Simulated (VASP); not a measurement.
# Li in VASP: single point with PBE

Aim: the single point of Li with PBE.

Program: VASP 6.6.1. These are calculated values, not measurements. Logs are shortened: lines on timing, memory, paths and dates and some standing lists are left out, and cuts for length are marked.

### Step 1. The cell of the first run

The cell holds a sublattice, 1 atom: a = 4.164 Å, b = 4.164 Å, c = 7.655 Å, α = 105.78°, β = 105.78°, γ = 90.00°.

### Step 2. Single point, PBE

INCAR reads:

```
SYSTEM = Li
PREC     = Accurate       ! precision mode
ENCUT    = 650            ! plane-wave cutoff, eV
EDIFF    = 1E-6           ! SCF threshold, eV
ISMEAR   = 0              ! smearing method
SIGMA    = 0.1            ! smearing width, eV
LREAL    = .FALSE.        ! projectors in reciprocal space
LASPH    = .TRUE.         ! aspherical terms in the spheres
NELM     = 120            ! most SCF steps
ALGO     = Normal         ! electronic algorithm
ISIF     = 2              ! what is computed and relaxed
LWAVE    = .FALSE.        ! write WAVECAR
LCHARG   = .FALSE.        ! write CHGCAR
GGA      = PE             ! functional
NBANDS   = 8              ! bands
GGA_COMPAT= .FALSE.
```

KPOINTS reads:

```
regular mesh
0
G
  6 6 6
  0 0 0
```

POSCAR reads:

```
Li
1.0
    0.0000000000     -4.1637240000      0.0000000000
    4.1637240000      0.0000000000      0.0000000000
   -2.0818620000      2.0818620000      7.0665450000
Li
1
Direct
    0.2500000000      0.7500000000      0.5000000000
```

Potentials or basis: VASP PAW PBE potentials, release 64 (Li_sv).

Run with:

```sh
$ cat potpaw_PBE.64/Li_sv/POTCAR > POTCAR
$ mpirun -np 1 vasp_std > vasp.out
```

OUTCAR:

```text
SYSTEM = Li
   PREC = Accurate
   ENCUT = 650
   EDIFF = 1E-6
   ISMEAR = 0
   LREAL = .FALSE.
   LASPH = .TRUE.
   NELM = 120
   ISIF = 2
   GGA = PE

 ion  position               nearest neighbor table
   1  0.250  0.750  0.500-

  LATTYP: Found a body centered tetragonal cell.
 ALAT       =     4.1637240000
 C/A-ratio  =     3.3943388178

  Lattice vectors:

 A1 = (  -2.0818620000,  -2.0818620000,  -7.0665450000)
 A2 = (   2.0818620000,   2.0818620000,  -7.0665450000)
 A3 = (   2.0818620000,  -2.0818620000,   7.0665450000)

Analysis of symmetry for initial positions (statically):
=====================================================================
 Subroutine PRICEL returns:
 Original cell was already a primitive cell.

 Routine SETGRP: Setting up the symmetry group for a
 body centered tetragonal supercell.

 Subroutine GETGRP returns: Found 16 space group operations
 (whereof  8 operations were pure point group operations)
 out of a pool of 16 trial point group operations.

The static configuration has the point symmetry D_2d.
 The point group associated with its full space group is D_4h.

Analysis of symmetry for dynamics (positions and initial velocities):
=====================================================================
 Subroutine PRICEL returns:
 Original cell was already a primitive cell.

 Routine SETGRP: Setting up the symmetry group for a
 body centered tetragonal supercell.

 Subroutine GETGRP returns: Found 16 space group operations
 (whereof  8 operations were pure point group operations)
 out of a pool of 16 trial point group operations.

The dynamic configuration has the point symmetry D_2d.
 The point group associated with its full space group is D_4h.

 Subroutine INISYM returns: Found 16 space group operations
 (whereof  8 operations are pure point group operations),
 and found     1 'primitive' translations

----------------------------------------------------------------------------------------

                                     Primitive cell

  volume of cell :     122.5098

  direct lattice vectors                    reciprocal lattice vectors
     0.000000000 -4.163724000  0.000000000     0.000000000 -0.240169617  0.070755935
     4.163724000  0.000000000  0.000000000     0.240169617  0.000000000  0.070755935
    -2.081862000  2.081862000  7.066545000     0.000000000  0.000000000  0.141511870

  length of vectors
     4.163724000  4.163724000  7.655348262     0.250375413  0.250375413  0.141511870

  position of ions in fractional coordinates (direct lattice)
     0.250000000  0.750000000  0.500000000

  ion indices of the primitive-cell ions
   primitive index   ion index
                 1           1

----------------------------------------------------------------------------------------

 KPOINTS: regular mesh

Automatic generation of k-mesh.
 Grid dimensions read from file:
 generate k-points for:    6    6    6

 Generating k-lattice:

  Cartesian coordinates                     Fractional coordinates (reciprocal lattice)
     0.000000000 -0.040028270  0.011792656     0.166666667  0.000000000  0.000000000
     0.040028270  0.000000000  0.011792656     0.000000000  0.166666667  0.000000000
     0.000000000  0.000000000  0.023585312     0.000000000  0.000000000  0.166666667

  Length of vectors
     0.041729236  0.041729236  0.023585312

  Shift w.r.t. Gamma in fractional coordinates (k-lattice)
     0.000000000  0.000000000  0.000000000

 Subroutine IBZKPT returns following result:
 ===========================================

 Found     30 irreducible k-points:

 Following reciprocal coordinates:
            Coordinates               Weight
  0.000000  0.000000  0.000000      1.000000
  0.166667  0.000000  0.000000      8.000000
  0.333333  0.000000  0.000000      8.000000
  0.500000  0.000000  0.000000      4.000000
  0.166667  0.166667  0.000000      8.000000
  0.333333  0.166667  0.000000     16.000000
[... 16 lines left out ...]
 -0.333333  0.333333  0.166667      8.000000
  0.500000  0.500000  0.166667      4.000000
 [... further k-points ...]
   k-points           NKPTS =     30   k-points in BZ     NKDIM =     30   number of bands    NBANDS=      8
   number of dos      NEDOS =    301   number of ions     NIONS =      1
   total plane-waves  NPLWV =  82944
   dimension x,y,z NGX =    36 NGY =   36 NGZ =   64
   dimension x,y,z NGXF=    72 NGYF=   72 NGZF=  128
   ions per type =               1
   NGX,Y,Z   is equivalent  to a cutoff of  14.37, 14.37, 13.90 a.u.
   NGXF,Y,Z  is equivalent  to a cutoff of  28.75, 28.75, 27.80 a.u.
 SYSTEM =  Li
   PREC   = accura    normal or accurate (medium, high low for compatibility)
   ISTART =      0    job   : 0-new  1-cont  2-samecut
   ICHARG =      2    charge: 1-file 2-atom 10-const
   ISPIN  =      1    spin polarized calculation?
   LNONCOLLINEAR =      F non collinear calculations
   LSORBIT =      F    spin-orbit coupling
   LASPH  =      T    aspherical Exc in radial PAW
   ENCUT  =  650.0 eV  47.77 Ry    6.91 a.u.   8.66  8.66 15.91*2*pi/ulx,y,z
   NELM   =    120;   NELMIN=  2; NELMDL= -5     # of ELM steps
   EDIFF  = 0.1E-05   stopping-criterion for ELM
   LREAL  =      F    real-space projection
   EDIFFG = 0.1E-04   stopping-criterion for IOM
   NSW    =      0    number of steps for IOM
   IBRION =     -1    ionic relax: 0-MD 1-quasi-New 2-CG
   NFREE  =      0    steps in history (QN), initial steepest desc. (CG)
   ISIF   =      2    stress and relaxation
   ISYM   =      2    0-nonsym 1-usesym 2-fastsym
   POTIM  = 0.5000    time-step for ionic-motion
   TEBEG  =    0.0;   TEEND  =   0.0 temperature during run
   PSTRESS=    0.0 pullay stress
   NELECT =       3.0000    total number of electrons
   NUPDOWN=      -1.0000    fix difference up-down
   EMIN   =  10.00;   EMAX   =-10.00  energy-range for DOS
   EFERMI =   0.00;   METHOD = LEGACY
   ISMEAR =     0;   SIGMA  =   0.10  broadening in eV -4-tet -1-fermi 0-gaus
   EFERMI_NEDOS =   21; number of points for ismear=-14 and -15
   IALGO  =     38    algorithm
   IMIX   =      4    mixing-type and parameters
     AMIX     =   0.40;   BMIX     =  1.00
     AMIX_MAG =   1.60;   BMIX_MAG =  1.00
  volume/ion in A,a.u.               =     122.51       826.74
  Fermi-wavevector in a.u.,A,eV,Ry     =   0.475399  0.898374  3.074974  0.226004
  Thomas-Fermi vector in A             =   1.470222
   LORBIT       =      0    0 simple, 1 ext, 2 COOP (PROOUT), +10 PAW based schemes
   GGA     = PE    functional components
   LHFCALC =     F    Hartree Fock is set to
   AEXX    =    0.0000 exact exchange contribution
   IVDW    =     0    specifies the selected vdW correction
   LEPSILON=     F    determine dielectric tensor
   LRPA    =     F    only Hartree local field effects (RPA)
 non-spin polarized calculation
 Gauss-broadening in eV      SIGMA  =   0.10
  energy-cutoff  :      650.00
  volume of cell :      122.51
 maximum number of plane-waves:      4658
 NGX is ok and might be reduce to    36
   NGX = 17   NGY = 17   NGZ = 31

 number of electron       2.9999996 magnetization

 Free energy of the ion-electron system (eV)
  ---------------------------------------------------
  ext. energy  EPLUGINS =         0.00000000
  ---------------------------------------------------
  free energy    TOTEN  =        -0.87513665 eV

  energy without entropy =       -0.86550518  energy(sigma->0) =       -0.87032091

 E-fermi :  -2.2384     XC(G=0):  -3.3700

 val. band max:       -2.2690801197   @ k =   0.3333   0.1667   0.0000
 cond. band min:      -2.2053878620   @ k =   0.3333   0.1667   0.1667
 fundamental gap:      0.0636922576
 Fermi energy:        -2.2383541999

 k-point     1 :       0.0000    0.0000    0.0000
  band No.  band energies     occupation
      1     -50.8568      2.00000
      2      -3.3874      2.00000
      3      -0.5301      0.00000
      4       1.0025      0.00000
      5       3.2357      0.00000
      6       3.2357      0.00000
      7       5.1057      0.00000
      8       6.2166      0.00000

 k-point     2 :       0.1667    0.0000    0.0000
  band No.  band energies     occupation
      1     -50.8568      2.00000
      2      -3.1667      2.00000
      3      -0.3998      0.00000
      4       1.3265      0.00000
      5       1.8707      0.00000
      6       3.4020      0.00000
      7       4.7163      0.00000
      8       5.8610      0.00000

 k-point     3 :       0.3333    0.0000    0.0000
  band No.  band energies     occupation
      1     -50.8567      2.00000
      2      -2.5103      1.99988
      3       0.0132      0.00000
      4       0.0622      0.00000
      5       2.2699      0.00000
      6       2.9257      0.00000
      7       3.8197      0.00000
      8       5.8903      0.00000

 k-point     4 :       0.5000    0.0000    0.0000
  band No.  band energies     occupation
      1     -50.8567      2.00000
      2      -1.5133      0.00000
      3      -1.3478      0.00000
      4       0.5474      0.00000
      5       1.6998      0.00000
      6       3.7388      0.00000
      7       4.1053      0.00000
      8       4.3925      0.00000

 k-point     5 :       0.1667    0.1667    0.0000
  band No.  band energies     occupation
      1     -50.8568      2.00000
      2      -2.9310      2.00000
      3      -0.3758      0.00000
      4       1.6821      0.00000
      5       1.8448      0.00000
      6       2.5038      0.00000
      7       4.8387      0.00000
      8       5.3246      0.00000
[... 177 lines left out ...]
 k-point    22 :       0.3333    0.3333    0.1667
  band No.  band energies     occupation
      1     -50.8566      2.00000
      2      -1.5879      0.00000
      3       0.2949      0.00000
      4       0.4089      0.00000
      5       1.3631      0.00000
      6       3.5619      0.00000
      7       3.7364      0.00000
      8       4.8416      0.00000

 k-point    23 :      -0.3333    0.3333    0.1667
  band No.  band energies     occupation
      1     -50.8567      2.00000
      2      -1.6861      0.00000
      3       0.3437      0.00000
      4       0.8794      0.00000
      5       1.4496      0.00000
      6       3.0030      0.00000
      7       3.6083      0.00000
      8       3.8867      0.00000

 k-point    24 :       0.5000    0.5000    0.1667
  band No.  band energies     occupation
      1     -50.8566      2.00000
      2      -0.1474      0.00000
      3      -0.1138      0.00000
      4       0.8280      0.00000
      5       1.6283      0.00000
      6       1.9623      0.00000
      7       3.4062      0.00000
      8       3.8616      0.00000

 [... further k-points ...]

------------------------ aborting loop because EDIFF is reached ----------------------------------------

  FORCE on cell =-STRESS in cart. coord.  units (eV):
  Direction    XX          YY          ZZ          XY          YZ          ZX
  --------------------------------------------------------------------------------------
  -------------------------------------------------------------------------------------
  Total       -0.9764416     -0.9764416     -0.0780732      0.0000000      0.0000000      0.0000000
  in kB      -12.7698522    -12.7698522     -1.0210376      0.0000000      0.0000000      0.0000000
  external PRESSURE =      -8.8535807 kB  Pullay stress =       0.0000000 kB

 VOLUME and BASIS-vectors are now :
 -----------------------------------------------------------------------------
  energy-cutoff  :      650.00
  volume of cell :      122.51
      direct lattice vectors                 reciprocal lattice vectors
     0.000000000 -4.163724000  0.000000000     0.000000000 -0.240169617  0.070755935
     4.163724000  0.000000000  0.000000000     0.240169617  0.000000000  0.070755935
    -2.081862000  2.081862000  7.066545000     0.000000000  0.000000000  0.141511870

 POSITION                                       TOTAL-FORCE (eV/Angst)
 -----------------------------------------------------------------------------------
      2.08186      0.00000      3.53327         0.000000     -0.000000      0.000000
 -----------------------------------------------------------------------------------
    total drift:                                0.000000     -0.000000      0.000000

  FREE ENERGIE OF THE ION-ELECTRON SYSTEM (eV)
  ---------------------------------------------------
  free  energy   TOTEN  =        -0.8751366516 eV

  energy  without entropy=       -0.8655051767  energy(sigma->0) =       -0.87032091
```

It took 20 s on 1 thread of Intel Xeon Platinum 8375C at 2.90GHz (Ice Lake), shared host; peak memory 0.27 GiB.

What came out:

| Property | Result |
| --- | --- |
| Free energy | -0.8751 eV |
| Pressure | -0.9 GPa |
| Band gap on the k mesh | zero (an odd number of electrons rules out a gap without spin polarisation) |

Levels at points of the mesh, in eV from the Fermi level:
| k point | band 1 | band 2 | band 3 | band 4 | band 5 | band 6 | band 7 |
| --- | --- | --- | --- | --- | --- | --- | --- |
| (0.00, 0.00, 0.00) | -48.62 | -1.15 | 1.71 | 3.24 | 5.47 | 5.47 | 7.34 |
| (0.50, 0.00, 0.00) | -48.62 | 0.73 | 0.89 | 2.79 | 3.94 | 5.98 | 6.34 |
| (0.50, 0.50, 0.00) | -48.62 | 2.07 | 2.14 | 3.06 | 3.93 | 4.13 | 5.48 |
| (0.00, 0.00, 0.50) | -48.62 | -0.99 | 0.84 | 5.44 | 5.44 | 5.49 | 6.43 |

The gap in the log of VASP goes by the Fermi energy; the results here count the filled bands.